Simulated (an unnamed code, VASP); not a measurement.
## MgSi23O47: VASP beside the unnamed code

```xyz
71
Lattice="10.0416 0.0000 0.0000 -5.0208 8.6963 0.0000 0.0000 0.0000 11.0185" Properties=species:S:1:pos:R:3 pbc="T T T"
Si   -1.2536    1.8972    1.7459
Si    1.3161    2.2501   -0.0646
Si    2.2294    0.5176    3.6912
Si   -1.1664    2.0251    7.4763
Si    2.6898    0.0334    9.1553
Si   -3.7939    6.8653    1.9922
Si   -1.2363    6.5728    0.1477
Si   -0.0142    3.9708    3.5647
Si   -3.7005    6.4512    7.3452
Si   -1.3739    6.5783    5.3001
Si   -0.3786    4.2630    9.2332
Si    3.8474    2.3653    1.8216
Si    6.2255    2.1674   -0.0378
Si    7.4772   -0.1633    3.7009
Si    4.1974    2.0771    7.2869
Si    6.6203    2.2284    5.4865
Si    7.2970   -0.0706    9.1446
Si    1.3639    6.2205    1.9347
Si    3.7822    6.6085    0.0063
Si    5.1077    4.4914    3.7829
Si    0.9614    6.4332    7.3122
Si    3.6706    6.4689    5.6735
Si    5.0033    4.3962    9.1798
O    -1.1743    3.1421    2.8369
O     0.1559    1.7392    0.9692
O     1.1044    2.2050    4.0650
O     2.6329    2.7000    0.7941
O     3.4233    1.2266    2.9049
O    -1.4441    3.1967    8.6202
O     0.7927    3.5511   10.1283
O     0.3927    1.8921    7.2607
O     1.6783    1.0196    9.9649
O     3.3169    2.1974    5.9700
O     3.7596    0.8295    8.2496
O    -3.7925    8.3413    2.7498
O    -2.0021    7.9698    4.5652
O    -2.3553    6.4944    1.3312
O    -0.7317    5.1754    4.4874
O     0.1987    6.6548    0.9062
O     1.0597    4.7448    2.6381
O    -3.1964    7.7172    8.2187
O    -1.4794    7.8916   10.2671
O    -2.6022    6.0179    6.2069
O    -1.2330    5.2625   10.2032
O    -0.1261    7.0489    6.2439
O     0.3510    5.0858    8.0031
O     4.3238    3.7048    2.5974
O     6.0957    3.5345    4.6493
O     5.1040    1.6959    1.0425
O     6.5814    0.9609    4.4463
O     7.6525    2.3731    0.7028
O     8.3633    0.5249    2.5089
O     4.1050    3.4287    8.2397
O     5.7767    3.5903   10.3575
O     5.7570    1.8869    6.8218
O     6.3311    1.0208    9.8515
O     8.1368    2.4674    6.0491
O     8.2165    0.6180    8.0095
O     1.4800    7.3776    3.0752
O     3.4535    7.8028    4.7621
O     2.7470    6.0377    1.1256
O     3.9869    5.1674    4.7514
O     5.1621    6.9603    0.7921
O     5.9616    5.7050    3.0949
O     1.3093    7.5022    8.4719
O     3.2095    7.9497   10.3079
O     2.3167    6.0412    6.4870
O     4.0097    5.4822    9.8803
O     4.9139    6.8225    6.6533
O     6.1397    5.1605    8.3023
Mg    1.5055    2.5100    5.9470
```

Alike in both runs: task single point; functional r2SCAN; k mesh 1 × 1 × 1; occupations fermi-dirac, width 0.01 eV; no spin polarisation.

|  | VASP | unnamed code |
| --- | --- | --- |
| version | VASP 6.6.1 | unnamed code |
| potentials or method | VASP PAW PBE potentials, release 64 (Si, O, Mg), cutoff 580 eV | plane-wave PAW DFT |
| valence electrons in the cell | 376 | 384 |

The unnamed code gave:

* gap on the k mesh at the Fermi level (eV): 2.73
* rms of the force components (eV/Å): 0.134

Problem. Estimate VASP's values.

Solution. gap on the k mesh at the Fermi level (eV): 2.67; rms of the force components (eV/Å): 0.133.

VASP's potentials were made for PBE, not for r2SCAN. With one functional, cell and mesh, what is left measures potentials, basis and numerics. VASP's potentials hold 376 valence electrons a cell and the unnamed code's 384, so a difference there can come from the potentials and not from the codes.

How long it took:

- unnamed code: 5.9 s of wall time on 1 NVIDIA H100 GPU, with 4 threads of an AMD EPYC 7R13 (Zen 3).

Each run was timed once on a host shared with other jobs, which can slow it. A time includes anything else that the run computed. The unnamed code was a development build.
